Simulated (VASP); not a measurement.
# Ge (Im-3m) in VASP: notebook

Runs on Ge. Level: PBE. Tasks: electric field gradients, single point.

All numbers are computed with VASP 6.6.1; they aren't measurements. Logs are shortened: lines on timing, memory, paths and dates and some standing lists are left out, and cuts for length are marked.

**1. The cell of the first run**

Symmetry: Im-3m, No. 229, cubic system. Conventional cell: a = 3.393 Å, b = 3.393 Å, c = 3.393 Å, α = 90.00°, β = 90.00°, γ = 90.00°. Within 3.9 Å of Ge (site symmetry m-3m) lie 14 Ge at 2.94 to 3.39 Å.

This isn't the form of Ge at room conditions, which is diamond.

**2. Electric field gradients, PBE (19.53 Å³/atom)**

File INCAR:

```
PREC = Accurate
ENCUT = 520
EDIFF = 1E-8
ISMEAR = -1
SIGMA = 0.03
LREAL = F
LASPH = T
NELM = 60
ALGO = Normal
ISIF = 2
LWAVE = F
LCHARG = F
GGA = PE
LEFG = T
NBANDS = 13
```

File KPOINTS:

```
regular mesh
0
Gamma
  20 20 20
```

File POSCAR:

```
Ge
1.0
   -1.6963649075      1.6963649075      1.6963649075
    1.6963649075     -1.6963649075      1.6963649075
    1.6963649075      1.6963649075     -1.6963649075
Ge
1
Direct
    0.0000000000      0.0000000000      0.0000000000
```

Potentials or basis: VASP PAW PBE potentials, release 64 (Ge_d).

On the command line:

```sh
cat potpaw_PBE.64/Ge_d/POTCAR > POTCAR
mpirun -np 1 vasp_std > vasp.out
```

OUTCAR:

```text
PREC = Accurate
   ENCUT = 520
   EDIFF = 1E-8
   ISMEAR = -1
   LREAL = F
   LASPH = T
   NELM = 60
   ISIF = 2
   GGA = PE

 ion  position               nearest neighbor table
   1  0.000  0.000  0.000-

  LATTYP: Found a body centered cubic cell.
 ALAT       =     3.3927298150

  Lattice vectors:

 A1 = (  -1.6963649075,   1.6963649075,   1.6963649075)
 A2 = (   1.6963649075,  -1.6963649075,   1.6963649075)
 A3 = (   1.6963649075,   1.6963649075,  -1.6963649075)

Analysis of symmetry for initial positions (statically):
=====================================================================
 Subroutine PRICEL returns:
 Original cell was already a primitive cell.

 Routine SETGRP: Setting up the symmetry group for a
 body centered cubic supercell.

 Subroutine GETGRP returns: Found 48 space group operations
 (whereof 48 operations were pure point group operations)
 out of a pool of 48 trial point group operations.

The static configuration has the point symmetry O_h .

Analysis of symmetry for dynamics (positions and initial velocities):
=====================================================================
 Subroutine PRICEL returns:
 Original cell was already a primitive cell.

 Routine SETGRP: Setting up the symmetry group for a
 body centered cubic supercell.

 Subroutine GETGRP returns: Found 48 space group operations
 (whereof 48 operations were pure point group operations)
 out of a pool of 48 trial point group operations.

The dynamic configuration has the point symmetry O_h .

 Subroutine INISYM returns: Found 48 space group operations
 (whereof 48 operations are pure point group operations),
 and found     1 'primitive' translations

----------------------------------------------------------------------------------------

                                     Primitive cell

  volume of cell :      19.5262

  direct lattice vectors                    reciprocal lattice vectors
    -1.696364908  1.696364908  1.696364908     0.000000000  0.294747903  0.294747903
     1.696364908 -1.696364908  1.696364908     0.294747903  0.000000000  0.294747903
     1.696364908  1.696364908 -1.696364908     0.294747903  0.294747903  0.000000000

  length of vectors
     2.938190208  2.938190208  2.938190208     0.416836483  0.416836483  0.416836483

  position of ions in fractional coordinates (direct lattice)
     0.000000000  0.000000000  0.000000000

  ion indices of the primitive-cell ions
   primitive index   ion index
                 1           1

----------------------------------------------------------------------------------------

 KPOINTS: regular mesh

Automatic generation of k-mesh.
 Grid dimensions read from file:
 generate k-points for:   20   20   20

 Generating k-lattice:

  Cartesian coordinates                     Fractional coordinates (reciprocal lattice)
     0.000000000  0.014737395  0.014737395     0.050000000  0.000000000  0.000000000
     0.014737395  0.000000000  0.014737395     0.000000000  0.050000000  0.000000000
     0.014737395  0.014737395  0.000000000     0.000000000  0.000000000  0.050000000

  Length of vectors
     0.020841824  0.020841824  0.020841824

  Shift w.r.t. Gamma in fractional coordinates (k-lattice)
     0.000000000  0.000000000  0.000000000

 Subroutine IBZKPT returns following result:
 ===========================================

 Found    256 irreducible k-points:

 Following reciprocal coordinates:
            Coordinates               Weight
  0.000000  0.000000  0.000000      1.000000
  0.050000  0.000000  0.000000     12.000000
  0.100000  0.000000  0.000000     12.000000
  0.150000  0.000000  0.000000     12.000000
  0.200000  0.000000  0.000000     12.000000
  0.250000  0.000000  0.000000     12.000000
[... 16 lines left out ...]
  0.200000  0.100000  0.000000     48.000000
  0.250000  0.100000  0.000000     48.000000
 [... further k-points ...]
   k-points           NKPTS =    256   k-points in BZ     NKDIM =    256   number of bands    NBANDS=     13
   number of dos      NEDOS =    301   number of ions     NIONS =      1
   total plane-waves  NPLWV =  13824
   dimension x,y,z NGX =    24 NGY =   24 NGZ =   24
   dimension x,y,z NGXF=    48 NGYF=   48 NGZF=   48
   ions per type =               1
   NGX,Y,Z   is equivalent  to a cutoff of  13.58, 13.58, 13.58 a.u.
   NGXF,Y,Z  is equivalent  to a cutoff of  27.16, 27.16, 27.16 a.u.
 SYSTEM =  unknown system
   PREC   = accura    normal or accurate (medium, high low for compatibility)
   ISTART =      0    job   : 0-new  1-cont  2-samecut
   ICHARG =      2    charge: 1-file 2-atom 10-const
   ISPIN  =      1    spin polarized calculation?
   LNONCOLLINEAR =      F non collinear calculations
   LSORBIT =      F    spin-orbit coupling
   LASPH  =      T    aspherical Exc in radial PAW
   ENCUT  =  520.0 eV  38.22 Ry    6.18 a.u.   5.46  5.46  5.46*2*pi/ulx,y,z
   NELM   =     60;   NELMIN=  2; NELMDL= -5     # of ELM steps
   EDIFF  = 0.1E-07   stopping-criterion for ELM
   LREAL  =      F    real-space projection
   EDIFFG = 0.1E-06   stopping-criterion for IOM
   NSW    =      0    number of steps for IOM
   IBRION =     -1    ionic relax: 0-MD 1-quasi-New 2-CG
   NFREE  =      0    steps in history (QN), initial steepest desc. (CG)
   ISIF   =      2    stress and relaxation
   ISYM   =      2    0-nonsym 1-usesym 2-fastsym
   POTIM  = 0.5000    time-step for ionic-motion
   TEBEG  =    0.0;   TEEND  =   0.0 temperature during run
   PSTRESS=    0.0 pullay stress
   NELECT =      14.0000    total number of electrons
   NUPDOWN=      -1.0000    fix difference up-down
   EMIN   =  10.00;   EMAX   =-10.00  energy-range for DOS
   EFERMI =   0.00;   METHOD = LEGACY
   ISMEAR =    -1;   SIGMA  =   0.03  broadening in eV -4-tet -1-fermi 0-gaus
   EFERMI_NEDOS =   21; number of points for ismear=-14 and -15
   IALGO  =     38    algorithm
   IMIX   =      4    mixing-type and parameters
     AMIX     =   0.40;   BMIX     =  1.00
     AMIX_MAG =   1.60;   BMIX_MAG =  1.00
  volume/ion in A,a.u.               =      19.53       131.77
  Fermi-wavevector in a.u.,A,eV,Ry     =   1.465249  2.768920 29.211109  2.146956
  Thomas-Fermi vector in A             =   2.581129
   LORBIT       =      0    0 simple, 1 ext, 2 COOP (PROOUT), +10 PAW based schemes
   GGA     = PE    functional components
   LHFCALC =     F    Hartree Fock is set to
   AEXX    =    0.0000 exact exchange contribution
   IVDW    =     0    specifies the selected vdW correction
   LEPSILON=     F    determine dielectric tensor
   LRPA    =     F    only Hartree local field effects (RPA)
 non-spin polarized calculation
  energy-cutoff  :      520.00
  volume of cell :       19.53
 maximum number of plane-waves:       543
 NGX is ok and might be reduce to    24
   NGX = 11   NGY = 11   NGZ = 11

 number of electron      13.9999991 magnetization

 Free energy of the ion-electron system (eV)
  ---------------------------------------------------
  ext. energy  EPLUGINS =         0.00000000
  ---------------------------------------------------
  free energy    TOTEN  =        -4.17902858 eV

  energy without entropy =       -4.17736978  energy(sigma->0) =       -4.17819918

 E-fermi :   6.4237     XC(G=0): -11.1321

 val. band max:        6.4162905172   @ k =  -0.3000   0.4500   0.1500
 cond. band min:       6.4347533096   @ k =  -0.3000   0.3000   0.0500
 fundamental gap:      0.0184627924
 Fermi energy:         6.4237360171

 k-point     1 :       0.0000    0.0000    0.0000
  band No.  band energies     occupation
      1     -18.3357      2.00000
      2     -18.3357      2.00000
      3     -18.3357      2.00000
      4     -18.2579      2.00000
      5     -18.2579      2.00000
      6      -6.4581      2.00000
      7      15.2261      0.00000
      8      15.2261      0.00000
      9      15.2261      0.00000
     10      21.1069      0.00000
     11      21.1069      0.00000
     12      21.1069      0.00000
     13      23.1900      0.00000

 k-point     2 :       0.0500    0.0000    0.0000
  band No.  band energies     occupation
      1     -18.3364      2.00000
      2     -18.3348      2.00000
      3     -18.3327      2.00000
      4     -18.2587      2.00000
      5     -18.2580      2.00000
      6      -6.3939      2.00000
      7      14.7049      0.00000
      8      14.9828      0.00000
      9      15.1655      0.00000
     10      20.6005      0.00000
     11      20.6960      0.00000
     12      21.4707      0.00000
     13      22.3420      0.00000

 k-point     3 :       0.1000    0.0000    0.0000
  band No.  band energies     occupation
      1     -18.3383      2.00000
      2     -18.3322      2.00000
      3     -18.3240      2.00000
      4     -18.2607      2.00000
      5     -18.2583      2.00000
      6      -6.2012      2.00000
      7      13.4024      0.00000
      8      14.3902      0.00000
      9      14.9883      0.00000
     10      19.6849      0.00000
     11      19.7308      0.00000
     12      22.0175      0.00000
     13      22.4160      0.00000
[... 305 lines left out ...]
 k-point    23 :       0.2000    0.1000    0.0000
  band No.  band energies     occupation
      1     -18.3451      2.00000
      2     -18.3241      2.00000
      3     -18.2713      2.00000
      4     -18.2689      2.00000
      5     -18.2596      2.00000
      6      -4.6658      2.00000
      7       8.1518      0.00000
      8      11.0138      0.00000
      9      13.2165      0.00000
     10      17.7384      0.00000
     11      18.9221      0.00000
     12      21.4957      0.00000
     13      25.0732      0.00000

 k-point    24 :       0.2500    0.1000    0.0000
  band No.  band energies     occupation
      1     -18.3488      2.00000
      2     -18.3219      2.00000
      3     -18.2700      2.00000
      4     -18.2614      2.00000
      5     -18.2527      2.00000
      6      -3.9698      2.00000
      7       6.4859      0.22337
      8      10.3702      0.00000
      9      12.8079      0.00000
     10      17.2501      0.00000
     11      18.7803      0.00000
     12      21.7065      0.00000
     13      26.0948      0.00000

 [... further k-points ...]

------------------------ aborting loop because EDIFF is reached ----------------------------------------

  FORCE on cell =-STRESS in cart. coord.  units (eV):
  Direction    XX          YY          ZZ          XY          YZ          ZX
  --------------------------------------------------------------------------------------
  -------------------------------------------------------------------------------------
  Total       -0.1465787     -0.1465787     -0.1465787     -0.0000000      0.0000000     -0.0000000
  in kB      -12.0271764    -12.0271764    -12.0271764     -0.0000000      0.0000000     -0.0000000
  external PRESSURE =     -12.0271764 kB  Pullay stress =       0.0000000 kB

 VOLUME and BASIS-vectors are now :
 -----------------------------------------------------------------------------
  energy-cutoff  :      520.00
  volume of cell :       19.53
      direct lattice vectors                 reciprocal lattice vectors
    -1.696364908  1.696364908  1.696364908     0.000000000  0.294747903  0.294747903
     1.696364908 -1.696364908  1.696364908     0.294747903  0.000000000  0.294747903
     1.696364908  1.696364908 -1.696364908     0.294747903  0.294747903  0.000000000

 POSITION                                       TOTAL-FORCE (eV/Angst)
 -----------------------------------------------------------------------------------
      0.00000      0.00000      0.00000         0.000000      0.000000     -0.000000
 -----------------------------------------------------------------------------------
    total drift:                               -0.000000      0.000000      0.000000

  FREE ENERGIE OF THE ION-ELECTRON SYSTEM (eV)
  ---------------------------------------------------
  free  energy   TOTEN  =        -4.1790285834 eV

  energy  without entropy=       -4.1773697755  energy(sigma->0) =       -4.17819918

 Electric field gradients (V/A^2)
---------------------------------------------------------------------
 ion       V_xx      V_yy      V_zz      V_xy      V_xz      V_yz
---------------------------------------------------------------------
   1       0.000     0.000    -0.000    -0.003    -0.003    -0.003
---------------------------------------------------------------------

 Electric field gradients after diagonalization (V/A^2)
 (convention: |V_zz| > |V_xx| > |V_yy|)
----------------------------------------------------------------------
 ion       V_xx      V_yy      V_zz     asymmetry (V_yy - V_xx)/ V_zz
----------------------------------------------------------------------
   1       0.003     0.003    -0.007       0.000
----------------------------------------------------------------------

           NMR quadrupolar parameters

 Cq : quadrupolar parameter    Cq=e*Q*V_zz/h
 eta: asymmetry parameters     (V_yy - V_xx)/ V_zz
 Q  : nuclear electric quadrupole moment in mb (millibarn)
----------------------------------------------------------------------
 ion       Cq(MHz)       eta       Q (mb)
----------------------------------------------------------------------
   1      -0.000       0.000       1.000
----------------------------------------------------------------------
```

Run time: 40 s. Hardware: 1 thread of Intel Xeon Platinum 8488C (Sapphire Rapids), shared host; peak memory 0.18 GiB.

What came out:

- Free energy: -4.1790 eV
- Pressure: -1.2 GPa
- Band gap on the k mesh: zero (bands 7 and 8 overlap by 11.67 eV)
- Largest electric field gradient by atom: zero within the noise of the run

Levels at points of the mesh, in eV from the Fermi level:
```tsv
k point	band 5	band 6	band 7	band 8	band 9	band 10
(0.00, 0.00, 0.00)	-24.68	-12.88	8.80	8.80	8.80	14.68
(0.50, 0.00, 0.00)	-24.64	-7.43	-5.12	4.22	6.53	9.26
(0.50, 0.50, 0.50)	-24.65	-2.86	-0.43	-0.43	-0.43	4.41
```

**3. Electric field gradients, PBE (19.91 Å³/atom)**

This run uses another cell than the first one, of 19.91 Å³/atom.

File INCAR:

```
SYSTEM = Ge
  PREC = Accurate
  ENCUT = 520
  EDIFF = 1E-8
  ISMEAR = -1
  SIGMA = 0.03
  LREAL = .FALSE.
  LASPH = .TRUE.
  NELM = 80
  ALGO = Normal
  ISIF = 2
  LWAVE = .FALSE.
  LCHARG = .FALSE.
  GGA = PE
  LEFG = .TRUE.
  NBANDS = 13
```

File KPOINTS:

```
regular mesh
0
G
  20 20 20
  0 0 0
```

File POSCAR:

```
Ge
1.0
   -1.7073805727      1.7073805727      1.7073805727
    1.7073805727     -1.7073805727      1.7073805727
    1.7073805727      1.7073805727     -1.7073805727
Ge
1
Direct
    0.0000000000      0.0000000000      0.0000000000
```

Potentials or basis: VASP PAW PBE potentials, release 64 (Ge_d).

On the command line:

```sh
cat potpaw_PBE.64/Ge_d/POTCAR > POTCAR
mpirun -np 1 vasp_std > vasp.out
```

OUTCAR:

```text
SYSTEM = Ge
   PREC = Accurate
   ENCUT = 520
   EDIFF = 1E-8
   ISMEAR = -1
   LREAL = .FALSE.
   LASPH = .TRUE.
   NELM = 80
   ISIF = 2
   GGA = PE

 ion  position               nearest neighbor table
   1  0.000  0.000  0.000-

  LATTYP: Found a body centered cubic cell.
 ALAT       =     3.4147611454

  Lattice vectors:

 A1 = (  -1.7073805727,   1.7073805727,   1.7073805727)
 A2 = (   1.7073805727,  -1.7073805727,   1.7073805727)
 A3 = (   1.7073805727,   1.7073805727,  -1.7073805727)

Analysis of symmetry for initial positions (statically):
=====================================================================
 Subroutine PRICEL returns:
 Original cell was already a primitive cell.

 Routine SETGRP: Setting up the symmetry group for a
 body centered cubic supercell.

 Subroutine GETGRP returns: Found 48 space group operations
 (whereof 48 operations were pure point group operations)
 out of a pool of 48 trial point group operations.

The static configuration has the point symmetry O_h .

Analysis of symmetry for dynamics (positions and initial velocities):
=====================================================================
 Subroutine PRICEL returns:
 Original cell was already a primitive cell.

 Routine SETGRP: Setting up the symmetry group for a
 body centered cubic supercell.

 Subroutine GETGRP returns: Found 48 space group operations
 (whereof 48 operations were pure point group operations)
 out of a pool of 48 trial point group operations.

The dynamic configuration has the point symmetry O_h .

 Subroutine INISYM returns: Found 48 space group operations
 (whereof 48 operations are pure point group operations),
[... 161 lines left out ...]
     11      20.7629      0.00000
     12      20.7629      0.00000
     13      22.8822      0.00000
[... 354 lines left out ...]
  band No.  band energies     occupation
      1     -18.5437      2.00000
      2     -18.5180      2.00000
      3     -18.4695      2.00000
      4     -18.4613      2.00000
      5     -18.4531      2.00000
      6      -4.0578      2.00000
      7       6.2621      0.38584
      8      10.1073      0.00000
      9      12.5032      0.00000
     10      16.9305      0.00000
     11      18.4342      0.00000
     12      21.3614      0.00000
     13      25.6793      0.00000

 [... further k-points ...]

------------------------ aborting loop because EDIFF is reached ----------------------------------------

  FORCE on cell =-STRESS in cart. coord.  units (eV):
  Direction    XX          YY          ZZ          XY          YZ          ZX
  --------------------------------------------------------------------------------------
  -------------------------------------------------------------------------------------
  Total       -0.2835726     -0.2835726     -0.2835726      0.0000000     -0.0000000     -0.0000000
  in kB      -22.8204332    -22.8204332    -22.8204332      0.0000000     -0.0000000     -0.0000000
  external PRESSURE =     -22.8204332 kB  Pullay stress =       0.0000000 kB

 VOLUME and BASIS-vectors are now :
 -----------------------------------------------------------------------------
  energy-cutoff  :      520.00
  volume of cell :       19.91
      direct lattice vectors                 reciprocal lattice vectors
    -1.707380573  1.707380573  1.707380573     0.000000000  0.292846251  0.292846251
     1.707380573 -1.707380573  1.707380573     0.292846251  0.000000000  0.292846251
     1.707380573  1.707380573 -1.707380573     0.292846251  0.292846251  0.000000000

 POSITION                                       TOTAL-FORCE (eV/Angst)
 -----------------------------------------------------------------------------------
      0.00000      0.00000      0.00000         0.000000      0.000000      0.000000
 -----------------------------------------------------------------------------------
    total drift:                                0.000000      0.000000     -0.000000

  FREE ENERGIE OF THE ION-ELECTRON SYSTEM (eV)
  ---------------------------------------------------
  free  energy   TOTEN  =        -4.1749618046 eV

  energy  without entropy=       -4.1730236287  energy(sigma->0) =       -4.17399272

 Electric field gradients (V/A^2)
---------------------------------------------------------------------
 ion       V_xx      V_yy      V_zz      V_xy      V_xz      V_yz
---------------------------------------------------------------------
   1      -0.000     0.000     0.000    -0.003    -0.003    -0.003
---------------------------------------------------------------------

 Electric field gradients after diagonalization (V/A^2)
 (convention: |V_zz| > |V_xx| > |V_yy|)
----------------------------------------------------------------------
 ion       V_xx      V_yy      V_zz     asymmetry (V_yy - V_xx)/ V_zz
----------------------------------------------------------------------
   1       0.003     0.003    -0.006       0.000
----------------------------------------------------------------------

           NMR quadrupolar parameters

 Cq : quadrupolar parameter    Cq=e*Q*V_zz/h
 eta: asymmetry parameters     (V_yy - V_xx)/ V_zz
 Q  : nuclear electric quadrupole moment in mb (millibarn)
----------------------------------------------------------------------
 ion       Cq(MHz)       eta       Q (mb)
----------------------------------------------------------------------
   1      -0.000       0.000       1.000
----------------------------------------------------------------------
```

It took 34 s on 1 thread of Intel Xeon Platinum 8488C (Sapphire Rapids), shared host; peak memory 0.18 GiB.

Results:

```
Free energy                             : -4.1750 eV
Pressure                                : -2.3 GPa
Band gap on the k mesh                  : zero (bands 7 and 8 overlap by 11.41 eV)
Largest electric field gradient by atom : zero within the noise of the run
```

(Continued in part 2 of 2.)
